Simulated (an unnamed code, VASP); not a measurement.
Two plane-wave programs on Lu

```
CELL_PARAMETERS angstrom
-2.02394 2.02394 2.02394
2.02394 -2.02394 2.02394
2.02394 2.02394 -2.02394
ATOMIC_POSITIONS crystal
Lu 0.00000 0.00000 0.00000
```

Alike in both runs: task single point; functional r2SCAN; k mesh 13 × 13 × 13; occupations fermi-dirac, width 0.1 eV; no spin polarisation.

|  | VASP | unnamed code |
| --- | --- | --- |
| version | VASP 6.6.1 | unnamed code |
| potentials or method | VASP PAW PBE potentials, release 64 (Lu) | plane waves (500 eV) with PAW, scalar-relativistic |
| plane-wave cutoff (eV) | 520 | 500 |
| valence electrons in the cell | 25 | 25 |

|  | VASP | unnamed code | unnamed code less VASP |
| --- | --- | --- | --- |
| pressure (GPa) | -4.2 | -4.3 | -0.08 |

VASP's potentials were made for PBE, not for r2SCAN.

Spin-orbit coupling is off throughout.

Time and hardware:

- unnamed code: 9.3 s of wall time on 1 thread of an Intel Xeon Platinum 8259CL (Skylake/Cascade Lake), started by `dft run input.yaml --threads 1 --pin off --max-ram 3584MiB --backend cpu --events-out ev --progress --plain --runs-dir out`.

Each run was timed once on a host shared with other jobs, which can slow it. A time includes anything else that the run computed. The unnamed code was a development build. These times show the scale of the cost.
